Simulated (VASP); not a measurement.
A run of VASP 6.6.1 is set up as follows.

INCAR

```
SYSTEM = La2NbO5
ALGO = Normal
EDIFF = 1E-6
ENCUT = 600
GGA = PE
GGA_COMPAT = .FALSE.
ISIF = 2
ISMEAR = 0
LASPH = .TRUE.
LCHARG = .FALSE.
LMAXMIX = 6
LREAL = .FALSE.
LWAVE = .FALSE.
NBANDS = 42
NELM = 200
PREC = Accurate
SIGMA = 0.15
```

File KPOINTS:

```
k-points
0
G
  3 3 2
  0 0 0
```

The input POSCAR:

```
La2NbO5
1.0
    3.7902809005      0.0000000025      0.0000000000
   -1.8951404524      3.2824795460      0.0000000000
    0.0000000000      0.0000000000      9.7866271323
La Nb O
2 1 5
Direct
    0.0000000000      0.0000000000      0.7772311683
    0.0000000000      0.0000000000      0.2227688317
    0.0000000000      0.0000000000      0.5000000000
    0.3333333333      0.6666666667      0.6339327046
    0.3333333333      0.6666666667      0.3660672954
    0.6666666667      0.3333333333      0.3660672954
    0.6666666667      0.3333333333      0.6339327046
    0.0000000000      0.0000000000      0.0000000000
```

Potentials or basis: VASP PAW PBE potentials, release 64 (La, Nb_sv, O).

Run with:

```sh
$ cat potpaw_PBE.64/La/POTCAR potpaw_PBE.64/Nb_sv/POTCAR potpaw_PBE.64/O/POTCAR > POTCAR
$ mpirun -np 1 vasp_std > vasp.out
```

Predict the pressure.

-0.2 GPa.

What does it give for the band gap on the k mesh?

Zero (an odd number of electrons rules out a gap without spin polarisation).

Forces on the atoms (eV/Å):
```
La   0.000  0.000 -0.006
La   0.000  0.000  0.006
Nb   0.000  0.000  0.000
O    0.000  0.000  0.009
O    0.000  0.000 -0.009
O    0.000  0.000 -0.009
O    0.000  0.000  0.009
O    0.000  0.000  0.000
```

Caveat: the k points lie up to 0.64 Å⁻¹ apart, too coarse for converged energies and pressures of a metal; spin-orbit coupling is left out, which moves the levels of the heavy elements; an odd number of electrons without spin polarisation forces a metal; a magnetic or distorted state may lie lower.

Timing: the PBE single point behind this (8 atoms in its input) took 1.9 min (wall time) on one MPI rank of Intel Xeon (Emerald Rapids). The host was shared with other jobs, which can slow a run.
